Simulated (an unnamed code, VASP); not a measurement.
SnTe in VASP and in the unnamed code

```
CELL_PARAMETERS angstrom
0.00000 3.11776 3.11776
3.11776 0.00000 3.11776
3.11776 3.11776 0.00000
ATOMIC_POSITIONS crystal
Sn 0.00000 0.00000 0.00000
Te 0.50000 0.50000 0.50000
```

Alike in both runs: functional LDA; k mesh 10 × 10 × 10; occupations gaussian, width 0.01 eV; no spin polarisation.

The unnamed code relaxed the structure, and its values are those at the end. VASP's run is a single point on that final structure, the one shown.

|  | VASP | unnamed code |
| --- | --- | --- |
| version | VASP 6.6.1 | unnamed code |
| potentials or method | VASP PAW LDA potentials, release 64 (Sn_d, Te), cutoff 500 eV | scalar-relativistic, plane waves, PAW |
| valence electrons in the cell | 20 | 30 |

|  | VASP | unnamed code | unnamed code less VASP |
| --- | --- | --- | --- |
| gap on the k mesh at the Fermi level (eV) | 0.21 | 0.20 | -0.013 |
| least direct gap on the mesh (eV) | 0.21 | 0.20 | -0.013 |
| pressure (GPa) | 0.0 | 0.0 | -0.04 |

LDA's correlation is that of Perdew and Zunger in VASP and of Perdew and Wang (1992) in the unnamed code. VASP's potentials hold 20 valence electrons a cell and the unnamed code's 30, so a difference there can come from the potentials and not from the codes.

Spin-orbit coupling is off throughout.

How long it took:

|  | VASP | unnamed code |
| --- | --- | --- |
| wall time | not given | 3.3 s |
| run on | 1 core | 4 threads |
| processor | AMD EPYC 7R13 | Intel Xeon Platinum 8488C (Sapphire Rapids) |
| launch command | `mpirun -np 1 vasp_std > vasp.out` | `dft run input.yaml --threads 4 --pin off --max-ram 11264MiB --backend cpu --events-out ev --progress --plain --runs-dir out` |

Each time is that of a single run on a shared host, so it is rough. The unnamed code's time covers its whole relaxation, of 5 steps. The unnamed code was a development build.
